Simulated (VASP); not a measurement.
Wanted: the native input for a VASP 6.6.1 run.

| Property | Result |
| --- | --- |
| Task | single point |
| Functional | PBE |
| Potentials or basis | VASP PAW PBE potentials, release 64 (Ti_sv, O) |
| Cutoff | 520 eV |
| k mesh | 18 × 18 × 16 |
| Occupations | gaussian, width 0.1 eV |
| Spin | no spin polarisation |
| Dipole correction | no |
| Further INCAR settings | ALGO = Normal; EDIFF = 1e-06; NBANDS = 16 |

The structure of TiO lies in POSCAR:

```
TiO
1.0
    3.0093864972      0.0000000000      0.0000000000
    0.0000000000      3.0093864972      0.0000000000
    0.0000000000      0.0000000000      3.6804182135
Ti O
1 1
Direct
    0.0000000000      0.0000000000      0.0000000000
    0.0000000000      0.0000000000      0.5000000000
```

One way to write it, as run:

INCAR

```
SYSTEM = TiO
  ALGO = Normal
  EDIFF = 1E-6
  ENCUT = 520
  GGA = PE
  ISIF = 2
  ISMEAR = 0
  LASPH = .True.
  LCHARG = .False.
  LREAL = .False.
  LWAVE = .False.
  NBANDS = 16
  NELM = 100
  PREC = Accurate
  SIGMA = 0.1
```

KPOINTS

```
k-points
0
Gamma
  18 18 16
  0 0 0
```

Potentials or basis: VASP PAW PBE potentials, release 64 (Ti_sv, O).

Command:

```sh
$ cat potpaw_PBE.64/Ti_sv/POTCAR potpaw_PBE.64/O/POTCAR > POTCAR
$ mpirun -np 1 vasp_std > vasp.out
```

It gave:

The pressure is 0.2 GPa. The band gap on the k mesh is zero (band 9 reaches 4.07 eV, above the bottom of band 10 at 3.24 eV).

Caveat: semilocal functionals often make such compounds metallic where correlation or magnetic order opens a gap, which also shifts bond lengths.

It took 3 min on 1 thread of Intel(R) Xeon(R) Platinum 8259CL CPU @ 2.50GHz (Skylake/Cascade Lake) (shared host), peak memory 0.35 GiB.
